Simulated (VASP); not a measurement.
# HF in VASP: further runs, part 2 of 2

VASP 6.6.1. The steps go on from the part before.

### Step 4. Relaxation of cell and atoms, PBE

Contents of INCAR:

```
SYSTEM = HF
  PREC = Accurate
  ENCUT = 600
  EDIFF = 1E-6
  ISMEAR = 0
  SIGMA = 0.02
  LREAL = .False.
  LASPH = .True.
  NELM = 80
  ALGO = Normal
  ISIF = 3
  LWAVE = .False.
  LCHARG = .False.
  GGA = PE
  IBRION = 2
  NSW = 100
  EDIFFG = -0.01
```

Contents of KPOINTS:

```
regular mesh
0
Gamma
  10 10 6
  0 0 0
```

Contents of POSCAR:

```
HF
1.0
    2.2153119591      0.0000000000      0.0000000000
    0.0000000000      2.2153119591      0.0000000000
    0.0000000000      0.0000000000      3.9234156163
H F
1 1
Direct
    0.5000000000      0.5000000000      0.0000000000
    0.0000000000      0.0000000000      0.0000000000
```

Potentials or basis: VASP PAW PBE potentials, release 64 (H, F).

The run is started by

```console
$ cat potpaw_PBE.64/H/POTCAR potpaw_PBE.64/F/POTCAR > POTCAR
$ mpirun -np 1 vasp_std > vasp.out
```

OUTCAR:

```text
SYSTEM = HF
   PREC = Accurate
   ENCUT = 600
   EDIFF = 1E-6
   ISMEAR = 0
   LREAL = .False.
   LASPH = .True.
   NELM = 80
   ISIF = 3
   GGA = PE
   IBRION = 2
   NSW = 100
   EDIFFG = -0.01

 ion  position               nearest neighbor table
   1  0.500  0.500  0.000-
   2  0.000  0.000  0.000-

  LATTYP: Found a simple tetragonal cell.
 ALAT       =     2.2153119591
 C/A-ratio  =     1.7710442993

  Lattice vectors:

 A1 = (   2.2153119591,   0.0000000000,   0.0000000000)
 A2 = (   0.0000000000,   2.2153119591,   0.0000000000)
 A3 = (   0.0000000000,   0.0000000000,   3.9234156163)

Analysis of symmetry for initial positions (statically):
=====================================================================
 Subroutine PRICEL returns:
 Original cell was already a primitive cell.

 Routine SETGRP: Setting up the symmetry group for a
 simple tetragonal supercell.

 Subroutine GETGRP returns: Found 16 space group operations
 (whereof 16 operations were pure point group operations)
 out of a pool of 16 trial point group operations.

The static configuration has the point symmetry D_4h.
[... 264 lines left out ...]
  ---------------------------------------------------
  free  energy   TOTEN  =        -6.2261171103 eV

  energy  without entropy=       -6.2261171103  energy(sigma->0) =       -6.22611711

[... ionic steps 4 to 9 ...]

--------------------------------------- Ionic step       10  -------------------------------------------

 number of electron       7.9999993 magnetization

------------------------ aborting loop because EDIFF is reached ----------------------------------------
[... 67 lines left out ...]
--------------------------------------- Ionic step       12  -------------------------------------------

 number of electron       7.9999994 magnetization

 Free energy of the ion-electron system (eV)
  ---------------------------------------------------
  ext. energy  EPLUGINS =         0.00000000
  ---------------------------------------------------
  free energy    TOTEN  =        -6.23000134 eV

  energy without entropy =       -6.23000134  energy(sigma->0) =       -6.23000134

 E-fermi :  -2.5686     XC(G=0):  -8.3415

 val. band max:       -2.7905614211   @ k =   0.5000   0.0000   0.5000
 cond. band min:       0.1479052098   @ k =   0.5000   0.5000   0.0000
 fundamental gap:      2.9384666310
 Fermi energy:        -2.5685816683

 k-point     1 :       0.0000    0.0000    0.0000
  band No.  band energies     occupation
      1     -25.6052      2.00000
      2      -5.6537      2.00000
      3      -3.4054      2.00000
      4      -3.4054      2.00000
      5       0.5620      0.00000
      6       7.3978      0.00000
      7      15.5221      0.00000
      8      23.5293      0.00000
[... 243 lines left out ...]
 k-point    24 :       0.2000    0.0000    0.1667
  band No.  band energies     occupation
      1     -25.0740      2.00000
      2      -6.5805      2.00000
      3      -5.4194      2.00000
      4      -3.1999      2.00000
      5       3.2929      0.00000
      6       8.3579      0.00000
      7      16.0361      0.00000
      8      21.6949      0.00000

 [... further k-points ...]
[... 5 lines left out ...]
  --------------------------------------------------------------------------------------
  -------------------------------------------------------------------------------------
  Total       -0.0043042     -0.0043042      0.0017754      0.0000000      0.0000000      0.0000000
  in kB       -0.4014453     -0.4014453      0.1655890      0.0000000      0.0000000      0.0000000
  external PRESSURE =      -0.2124339 kB  Pullay stress =       0.0000000 kB
[... 17 lines left out ...]
  FREE ENERGIE OF THE ION-ELECTRON SYSTEM (eV)
  ---------------------------------------------------
  free  energy   TOTEN  =        -6.2300013387 eV

  energy  without entropy=       -6.2300013387  energy(sigma->0) =       -6.23000134

 reached required accuracy - stopping structural energy minimisation
```

It took 59 s on 1 thread of Intel Xeon Platinum 8488C (Sapphire Rapids), shared host; peak memory 0.13 GiB.

Results:

- Free energy: -6.2300 eV
- Relaxed volume: 8.59 Å³/atom
- Relaxed cell: a = 2.210 Å, b = 2.210 Å, c = 3.517 Å, α = 90.00°, β = 90.00°, γ = 90.00°
- Space group after relaxing (to 0.05 Å): P4/mmm (No. 123)
- Energy gained by relaxing: 2.1 meV/atom
- Ionic steps: 12
- Pressure after relaxing: 0.0 GPa
- Band gap on the k mesh: 2.94 eV, indirect (least direct gap 3.76 eV)

Step by step:
| step | energy change (eV) | largest force (eV/Å) | pressure (GPa) | volume (Å³) |
| --- | --- | --- | --- | --- |
| 1 | 0.0000 | 0.0000 | -0.60 | 19.25 |
| 2 | -0.0002 | 0.0000 | -0.17 | 19.15 |
| 3 | -0.0002 | 0.0000 | -0.06 | 19.13 |
| 4 | -0.0003 | 0.0000 | -0.04 | 19.10 |
| 5 | -0.0005 | 0.0000 | 0.00 | 19.01 |
| 6 | -0.0010 | 0.0000 | -0.03 | 18.84 |
| 7 | -0.0019 | 0.0000 | 0.02 | 18.49 |
| 8 | -0.0034 | 0.0000 | 0.14 | 17.79 |
| 9 | -0.0032 | 0.0000 | 0.62 | 16.40 |
| 10 | -0.0040 | 0.0000 | 0.35 | 17.17 |
| 11 | -0.0039 | 0.0000 | -0.59 | 17.18 |
| 12 | -0.0041 | 0.0000 | -0.02 | 17.18 |

Final structure:
```xyz
2
Lattice="2.2101 0.0000 0.0000 0.0000 2.2101 0.0000 0.0000 0.0000 3.5168" Properties=species:S:1:pos:R:3 pbc="T T T"
H     1.1051    1.1051    0.0000
F     0.0000    2.2101    0.0000
```

Levels at points of the mesh, in eV from the valence-band top:
```csv
k point,band 1,band 2,band 3,band 4,band 5,band 6,band 7,band 8
"(0.00, 0.00, 0.00)",-22.81,-2.86,-0.61,-0.61,3.35,10.19,18.31,26.32
"(0.50, 0.00, 0.00)",-21.07,-7.78,-1.64,-0.01,9.68,14.59,17.48,17.63
"(0.50, 0.50, 0.00)",-19.87,-4.36,-4.36,-0.82,2.94,21.76,21.76,22.50
"(0.00, 0.00, 0.50)",-22.78,-3.60,-0.61,-0.61,4.23,9.81,21.83,26.93
"(0.50, 0.00, 0.50)",-21.05,-7.69,-1.96,0.00,10.10,12.09,16.97,20.94
"(0.50, 0.50, 0.50)",-19.86,-4.32,-4.32,-0.99,3.10,19.72,19.72,19.85
```

A k mesh can miss the band edges. Expect the measured gap to be larger: semilocal functionals such as PBE lack the derivative discontinuity.

### Step 5. Summary

| task | cell | k mesh | cutoff (eV) | smearing | gap on the mesh (eV) | pressure (GPa) |
| --- | --- | --- | --- | --- | --- | --- |
| single point | a = 2.213, b = 2.213, c = 3.926 Å, 2 atoms | 10 × 10 × 6 | 520 | gaussian 0.02 eV | 2.99 | -0.4 |
| single point | a = 3.133, b = 3.133, c = 3.923 Å, 4 atoms | 6 × 6 × 4 | 520 | gaussian 0.1 eV | 2.99 | -0.6 |
| relaxation of cell and atoms | relaxed from a = 2.215, b = 2.215, c = 3.923 Å, 2 atoms | 10 × 10 × 6 | 600 | gaussian 0.02 eV | 2.94 | 0.0 |

Alike in all rows: level PBE; potentials or basis VASP PAW PBE potentials, release 64 (H, F); no spin polarisation.

Absolute energies hang on the potentials; compare differences alone.
